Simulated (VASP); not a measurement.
# LaVSe2O (C2/m) in VASP: a series of runs

The runs below take LaVSe2O through single point, with PBE.

Program: VASP 6.6.1. These are calculated values, not measurements. Logs are shortened: lines on timing, memory, paths and dates and some standing lists are left out, and cuts for length are marked.

### Step 1. The cell of the first run

Symmetry: C2/m, No. 12, monoclinic system. Conventional cell: a = 11.858 Å, b = 3.934 Å, c = 8.542 Å, α = 90.00°, β = 90.19°, γ = 90.00°. La (site symmetry m) has 3 O at 2.43 to 2.53 Å and 2 Se at 3.20 Å within 3.2 Å. Within 3.5 Å of Se (site symmetry m) lie 3 V at 2.63 to 2.66 Å and 4 O at 3.25 to 3.40 Å and 3 La at 3.29 Å. Within 3.4 Å of Se (site symmetry m) lie 2 V at 2.60 Å and 3 La at 3.20 to 3.26 Å and 3 Se at 3.31 to 3.39 Å. V (site symmetry 2/m) has 2 O at 1.99 Å within 2.6 Å. Within 3.4 Å of V (site symmetry 2/m) lie 6 Se at 2.60 to 2.63 Å. Within 2.6 Å of O (site symmetry m) lie 1 V at 1.99 Å and 3 La at 2.43 to 2.53 Å.

### Step 2. Single point, PBE

Input file INCAR:

```
SYSTEM = LaVSe2O
PREC = Accurate ; ENCUT = 520
EDIFF = 1E-6 ; ISMEAR = -1
SIGMA = 0.1 ; LREAL = .FALSE.
LASPH = .TRUE. ; NELM = 100
ALGO = Normal ; ISIF = 2
LWAVE = .FALSE. ; LCHARG = .FALSE.
GGA = PE ; NBANDS = 53
```

Input file KPOINTS:

```
regular mesh
0
G
  5 5 2
  0 0 0
```

Input file POSCAR:

```
LaVSe2O
1.0
    0.0000000000      3.9342100000      0.0000000000
    5.9290570000     -1.9671050000      0.0000000000
    0.0285820000      0.0000000000     -8.5415690000
La Se V O
2 4 2 2
Direct
    0.2303200000      0.4606400000      0.8020700000
    0.7696800000      0.5393600000      0.1979300000
    0.9530700000      0.9061400000      0.8005600000
    0.0469300000      0.0938600000      0.1994400000
    0.6406800000      0.2813600000      0.5351700000
    0.3593200000      0.7186400000      0.4648300000
    0.5000000000      0.0000000000      0.0000000000
    0.0000000000      0.0000000000      0.5000000000
    0.6629000000      0.3258000000      0.9418000000
    0.3371000000      0.6742000000      0.0582000000
```

Potentials or basis: VASP PAW PBE potentials, release 64 (La, Se, V_sv, O).

The run is started by

```
$ cat potpaw_PBE.64/La/POTCAR potpaw_PBE.64/Se/POTCAR potpaw_PBE.64/V_sv/POTCAR potpaw_PBE.64/O/POTCAR > POTCAR
$ mpirun -np 1 vasp_std > vasp.out
```

OUTCAR:

```text
SYSTEM = LaVSe2O
   PREC = Accurate
   ENCUT = 520
   EDIFF = 1E-6
   ISMEAR = -1
   LREAL = .FALSE.
   LASPH = .TRUE.
   NELM = 100
   ISIF = 2
   GGA = PE

 ion  position               nearest neighbor table
   1  0.230  0.461  0.802-   9 2.43   9 2.43  10 2.53   5 3.20   5 3.20
   2  0.770  0.539  0.198-  10 2.43  10 2.43   9 2.53   6 3.20   6 3.20
   3  0.953  0.906  0.801-   8 2.63   7 2.66   7 2.66
   4  0.047  0.094  0.199-   8 2.63   7 2.66   7 2.66
   5  0.641  0.281  0.535-   8 2.60   8 2.60   1 3.20   1 3.20
   6  0.359  0.719  0.465-   8 2.60   8 2.60   2 3.20   2 3.20
   7  0.500  0.000  0.000-   9 1.99  10 1.99   3 2.66   4 2.66   4 2.66   3 2.66
   8  0.000  0.000  0.500-   5 2.60   6 2.60   5 2.60   6 2.60   4 2.63   3 2.63
   9  0.663  0.326  0.942-   7 1.99   1 2.43   1 2.43   2 2.53
  10  0.337  0.674  0.058-   7 1.99   2 2.43   2 2.43   1 2.53

  LATTYP: Found a base centered monoclinic cell.
 ALAT       =    11.8581140000
 B/A-ratio  =     0.3317736699
 C/A-ratio  =     0.7203183256
 COS(beta)  =    -0.0033462049

  Lattice vectors:

 A1 = (  -5.9290570000,  -1.9671050000,   0.0000000000)
 A2 = (  -5.9290570000,   1.9671050000,   0.0000000000)
 A3 = (   0.0285820000,   0.0000000000,  -8.5415690000)

Analysis of symmetry for initial positions (statically):
=====================================================================
 Subroutine PRICEL returns:
 Original cell was already a primitive cell.

 Routine SETGRP: Setting up the symmetry group for a
 base centered monoclinic supercell.

 Subroutine GETGRP returns: Found  4 space group operations
 (whereof  4 operations were pure point group operations)
 out of a pool of  4 trial point group operations.

The static configuration has the point symmetry C_2h.

Analysis of symmetry for dynamics (positions and initial velocities):
=====================================================================
 Subroutine PRICEL returns:
 Original cell was already a primitive cell.

 Routine SETGRP: Setting up the symmetry group for a
 base centered monoclinic supercell.

 Subroutine GETGRP returns: Found  4 space group operations
 (whereof  4 operations were pure point group operations)
 out of a pool of  4 trial point group operations.

The dynamic configuration has the point symmetry C_2h.

 Subroutine INISYM returns: Found  4 space group operations
 (whereof  4 operations are pure point group operations),
 and found     1 'primitive' translations

[... 111 lines left out ...]
   POTIM  = 0.5000    time-step for ionic-motion
   TEBEG  =    0.0;   TEEND  =   0.0 temperature during run
   PSTRESS=    0.0 pullay stress
   NELECT =      84.0000    total number of electrons
   NUPDOWN=      -1.0000    fix difference up-down
   EMIN   =  10.00;   EMAX   =-10.00  energy-range for DOS
   EFERMI =   0.00;   METHOD = LEGACY
   ISMEAR =    -1;   SIGMA  =   0.10  broadening in eV -4-tet -1-fermi 0-gaus
   EFERMI_NEDOS =   21; number of points for ismear=-14 and -15
   IALGO  =     38    algorithm
   IMIX   =      4    mixing-type and parameters
     AMIX     =   0.40;   BMIX     =  1.00
     AMIX_MAG =   1.60;   BMIX_MAG =  1.00
  volume/ion in A,a.u.               =      19.92       134.46
  Fermi-wavevector in a.u.,A,eV,Ry     =   1.227555  2.319743 20.502503  1.506891
  Thomas-Fermi vector in A             =   2.362514
   LORBIT       =      0    0 simple, 1 ext, 2 COOP (PROOUT), +10 PAW based schemes
   GGA     = PE    functional components
   LHFCALC =     F    Hartree Fock is set to
   AEXX    =    0.0000 exact exchange contribution
   IVDW    =     0    specifies the selected vdW correction
   LEPSILON=     F    determine dielectric tensor
   LRPA    =     F    only Hartree local field effects (RPA)
 non-spin polarized calculation
  energy-cutoff  :      520.00
  volume of cell :      199.24
 maximum number of plane-waves:      5404
 NGX is ok and might be reduce to    30
   NGX = 15   NGY = 23   NGZ = 31

 number of electron      84.0000005 magnetization

 Free energy of the ion-electron system (eV)
  ---------------------------------------------------
  ext. energy  EPLUGINS =         0.00000000
  ---------------------------------------------------
  free energy    TOTEN  =       -69.75115217 eV

  energy without entropy =      -69.28688699  energy(sigma->0) =      -69.51901958

 E-fermi :   6.9911     XC(G=0): -10.3883

 val. band max:        6.8957960464   @ k =   0.2000  -0.0000   0.5000
 cond. band min:       7.0121402939   @ k =   0.2000   0.2000   0.0000
 fundamental gap:      0.1163442475
 Fermi energy:         6.9911092640

 k-point     1 :       0.0000    0.0000    0.0000
  band No.  band energies     occupation
      1     -58.2244      2.00000
      2     -57.8427      2.00000
      3     -32.3995      2.00000
      4     -31.9066      2.00000
      5     -31.8723      2.00000
      6     -31.7360      2.00000
[... 997 lines left out ...]
     52       8.9678      0.00000
     53       8.9988      0.00000

------------------------ aborting loop because EDIFF is reached ----------------------------------------

  FORCE on cell =-STRESS in cart. coord.  units (eV):
  Direction    XX          YY          ZZ          XY          YZ          ZX
  --------------------------------------------------------------------------------------
  -------------------------------------------------------------------------------------
  Total       -5.9882353     -5.3020634     -4.4969901      0.0000000      0.0000000      0.0756443
  in kB      -48.1535849    -42.6358261    -36.1619379      0.0000000      0.0000000      0.6082837
  external PRESSURE =     -42.3171163 kB  Pullay stress =       0.0000000 kB

 VOLUME and BASIS-vectors are now :
 -----------------------------------------------------------------------------
  energy-cutoff  :      520.00
  volume of cell :      199.24
      direct lattice vectors                 reciprocal lattice vectors
     0.000000000  3.934210000  0.000000000     0.084330442  0.254180636  0.000282189
     5.929057000 -1.967105000  0.000000000     0.168660885  0.000000000  0.000564377
     0.028582000  0.000000000 -8.541569000     0.000000000  0.000000000 -0.117074509

 POSITION                                       TOTAL-FORCE (eV/Angst)
 -----------------------------------------------------------------------------------
      2.75409      0.00000     -6.85094        -0.075927      0.000000     -0.053963
      3.20355      1.96710     -1.69063         0.075927     -0.000000      0.053963
      5.39544      1.96710     -6.83804         0.192797     -0.000000      0.101520
      0.56220      0.00000     -1.70353        -0.192797      0.000000     -0.101520
      1.68350      1.96711     -4.57119        -0.304313      0.000000      0.041621
      4.27414     -0.00000     -3.97038         0.304313      0.000000     -0.041621
      0.00000      1.96711      0.00000         0.000000     -0.000000      0.000000
      0.01429      0.00000     -4.27078         0.000000      0.000000      0.000000
      1.95861      1.96711     -8.04445        -0.380881      0.000000     -0.043762
      3.99903      0.00000     -0.49712         0.380881      0.000000      0.043762
 -----------------------------------------------------------------------------------
    total drift:                                0.000000      0.000000     -0.000000

  FREE ENERGIE OF THE ION-ELECTRON SYSTEM (eV)
  ---------------------------------------------------
  free  energy   TOTEN  =       -69.7511521671 eV

  energy  without entropy=      -69.2868869923  energy(sigma->0) =      -69.51901958
```

OSZICAR:

```text
N       E                     dE             d eps       ncg     rms          rms(c)
DAV:   1     0.113575439112E+04    0.11358E+04   -0.36922E+04  2116   0.210E+03
DAV:   2     0.178346132488E+03   -0.95741E+03   -0.91165E+03  2068   0.497E+02
[... 13 lines left out ...]
DAV:  16    -0.697522895761E+02   -0.23811E-02   -0.41499E-02  2768   0.752E-01    0.594E-01
DAV:  17    -0.697512109657E+02    0.10786E-02   -0.10683E-02  3128   0.473E-01    0.107E-01
DAV:  18    -0.697511868214E+02    0.24144E-04   -0.17662E-03  3176   0.195E-01    0.844E-02
DAV:  19    -0.697511554103E+02    0.31411E-04   -0.51359E-04  3328   0.109E-01    0.278E-02
DAV:  20    -0.697511581686E+02   -0.27583E-05   -0.53744E-05  3056   0.401E-02    0.237E-02
DAV:  21    -0.697511525594E+02    0.56091E-05   -0.27784E-05  2960   0.283E-02    0.118E-02
DAV:  22    -0.697511521671E+02    0.39238E-06   -0.46267E-06  2288   0.120E-02
   1 F= -.69751152E+02 E0= -.69519020E+02  d E =-.464265E+00
```

stdout:

```text
POSCAR found type information on POSCAR LaSeV O
 POSCAR found :  4 types and      10 ions
 scaLAPACK will be used
 LDA part: xc-table for (Slater+PW92), standard interpolation
 POSCAR, INCAR and KPOINTS ok, starting setup
 FFT: planning ... GRIDC
 FFT: planning ... GRID_SOFT
 FFT: planning ... GRID
 WAVECAR not read
 entering main loop
```

Wall time 4 min (1 thread of Intel Xeon 6975P-C (Granite Rapids), shared host); peak memory 0.41 GiB.

Results:

```yaml
Free_energy: -69.7512 eV
Pressure: -4.2 GPa
Largest_force: 0.383 eV/Å
Band_gap_on_the_k_mesh: zero (band 42 reaches 7.11 eV, above the bottom of band 43 at 6.74 eV)
```

Forces on the atoms (eV/Å):
```
La  -0.076  0.000 -0.054
La   0.076  0.000  0.054
Se   0.193  0.000  0.102
Se  -0.193  0.000 -0.102
Se  -0.304  0.000  0.042
Se   0.304  0.000 -0.042
V    0.000  0.000  0.000
V    0.000  0.000  0.000
O   -0.381  0.000 -0.044
O    0.381  0.000  0.044
```

Caveat: the k points lie up to 0.37 Å⁻¹ apart; spin-orbit coupling is left out, which moves the levels of the heavy elements; the run has no spin polarisation; semilocal functionals often make such compounds metallic where correlation or magnetic order opens a gap, which also shifts bond lengths.

### Step 3. Single point, PBE

Input file INCAR:

```
PREC = Accurate ; ENCUT = 520
EDIFF = 1E-7 ; ISMEAR = -1
SIGMA = 0.1 ; LREAL = F
LASPH = T ; NELM = 100
ALGO = Normal ; ISIF = 2
LWAVE = F ; LCHARG = F
GGA = PE ; NBANDS = 53
```

Input file KPOINTS:

```
Automatic mesh
0
Gamma
  5 5 2
```

POSCAR is that of step 2.

Potentials or basis: VASP PAW PBE potentials, release 64 (La, Se, V_sv, O).

The run is started by

```
$ cat potpaw_PBE.64/La/POTCAR potpaw_PBE.64/Se/POTCAR potpaw_PBE.64/V_sv/POTCAR potpaw_PBE.64/O/POTCAR > POTCAR
$ mpirun -np 1 vasp_std > vasp.out
```

OUTCAR:

```text
PREC = Accurate
   ENCUT = 520
   EDIFF = 1E-7
   ISMEAR = -1
   LREAL = F
   LASPH = T
   NELM = 100
   ISIF = 2
   GGA = PE

 ion  position               nearest neighbor table
   1  0.230  0.461  0.802-   9 2.43   9 2.43  10 2.53   5 3.20   5 3.20
   2  0.770  0.539  0.198-  10 2.43  10 2.43   9 2.53   6 3.20   6 3.20
   3  0.953  0.906  0.801-   8 2.63   7 2.66   7 2.66
   4  0.047  0.094  0.199-   8 2.63   7 2.66   7 2.66
   5  0.641  0.281  0.535-   8 2.60   8 2.60   1 3.20   1 3.20
   6  0.359  0.719  0.465-   8 2.60   8 2.60   2 3.20   2 3.20
[... 1222 lines left out ...]
  in kB      -48.1292611    -42.6468931    -36.1786588      0.0000000      0.0000000      0.6200378
  external PRESSURE =     -42.3182710 kB  Pullay stress =       0.0000000 kB

 VOLUME and BASIS-vectors are now :
 -----------------------------------------------------------------------------
  energy-cutoff  :      520.00
  volume of cell :      199.24
      direct lattice vectors                 reciprocal lattice vectors
     0.000000000  3.934210000  0.000000000     0.084330442  0.254180636  0.000282189
     5.929057000 -1.967105000  0.000000000     0.168660885  0.000000000  0.000564377
     0.028582000  0.000000000 -8.541569000     0.000000000  0.000000000 -0.117074509

 POSITION                                       TOTAL-FORCE (eV/Angst)
 -----------------------------------------------------------------------------------
      2.75409      0.00000     -6.85094        -0.075917     -0.000000     -0.053854
      3.20355      1.96710     -1.69063         0.075917      0.000000      0.053854
      5.39544      1.96710     -6.83804         0.192874      0.000000      0.101708
      0.56220      0.00000     -1.70353        -0.192874     -0.000000     -0.101708
      1.68350      1.96711     -4.57119        -0.304366      0.000000      0.041678
      4.27414     -0.00000     -3.97038         0.304366     -0.000000     -0.041678
      0.00000      1.96711      0.00000        -0.000000      0.000000      0.000000
      0.01429      0.00000     -4.27078        -0.000000     -0.000000      0.000000
      1.95861      1.96711     -8.04445        -0.380499     -0.000000     -0.043773
      3.99903      0.00000     -0.49712         0.380499     -0.000000      0.043773
 -----------------------------------------------------------------------------------
    total drift:                                0.000000      0.000000     -0.000000

  FREE ENERGIE OF THE ION-ELECTRON SYSTEM (eV)
  ---------------------------------------------------
  free  energy   TOTEN  =       -69.7511519178 eV

  energy  without entropy=      -69.2868972637  energy(sigma->0) =      -69.51902459
```

stdout:

```text
POSCAR found type information on POSCAR LaSeV O
 POSCAR found :  4 types and      10 ions
 scaLAPACK will be used
 LDA part: xc-table for (Slater+PW92), standard interpolation
 POSCAR, INCAR and KPOINTS ok, starting setup
 FFT: planning ... GRIDC
 FFT: planning ... GRID_SOFT
 FFT: planning ... GRID
 WAVECAR not read
 entering main loop
```

It took 4.4 min on 1 thread of Intel Xeon 6975P-C (Granite Rapids), shared host; peak memory 0.41 GiB.

Results:

| Quantity | Value |
| --- | --- |
| Free energy | -69.7512 eV |
| Pressure | -4.2 GPa |
| Largest force | 0.383 eV/Å |
| Band gap on the k mesh | zero (band 42 reaches 7.11 eV, above the bottom of band 43 at 6.74 eV) |

Forces on the atoms (eV/Å):
```
La  -0.076  0.000 -0.054
La   0.076  0.000  0.054
Se   0.193  0.000  0.102
Se  -0.193  0.000 -0.102
Se  -0.304  0.000  0.042
Se   0.304  0.000 -0.042
V    0.000  0.000  0.000
V    0.000  0.000  0.000
O   -0.380  0.000 -0.044
O    0.380  0.000  0.044
```

Caveat: the k points lie up to 0.37 Å⁻¹ apart; spin-orbit coupling is left out, which moves the levels of the heavy elements; the run has no spin polarisation; semilocal functionals often make such compounds metallic where correlation or magnetic order opens a gap, which also shifts bond lengths. With open d or f shells a metallic result of PBE can be an artefact of self-interaction; +U or a hybrid may open a gap.

(Continued in part 2 of 2.)
